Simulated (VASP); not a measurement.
Input of a VASP 6.6.1 run:

Contents of INCAR:

```
SYSTEM = Sc
ALGO     = Normal         ! electronic algorithm
EDIFF    = 1E-6           ! SCF threshold, eV
ENCUT    = 500            ! plane-wave cutoff, eV
GGA      = PE             ! functional
GGA_COMPAT= .FALSE.      
ISIF     = 2              ! what is computed and relaxed
ISMEAR   = -1             ! smearing method
LASPH    = .TRUE.         ! aspherical terms in the spheres
LCHARG   = .FALSE.        ! write CHGCAR
LREAL    = .FALSE.        ! projectors in reciprocal space
LWAVE    = .FALSE.        ! write WAVECAR
NBANDS   = 12             ! bands
NELM     = 120            ! most SCF steps
PREC     = Accurate       ! precision mode
SIGMA    = 0.05           ! smearing width, eV
```

File KPOINTS:

```
k-points
0
G
  13 13 13
  0 0 0
```

The input POSCAR:

```
Sc
1.0
   -1.8629216076      1.8629216076      1.8629216076
    1.8629216076     -1.8629216076      1.8629216076
    1.8629216076      1.8629216076     -1.8629216076
Sc
1
Direct
    0.0000000000      0.0000000000      0.0000000000
```

Potentials or basis: VASP PAW PBE potentials, release 64 (Sc_sv).

Command:

```sh
$ cat potpaw_PBE.64/Sc_sv/POTCAR > POTCAR
$ mpirun -np 1 vasp_std > vasp.out
```

Question: Estimate the pressure.

Answer: -1.9 GPa.

The PBE single point behind this took 12 s (wall time) on one MPI rank of Intel Xeon 6975P-C (Granite Rapids). The host was shared, so the time is rough.
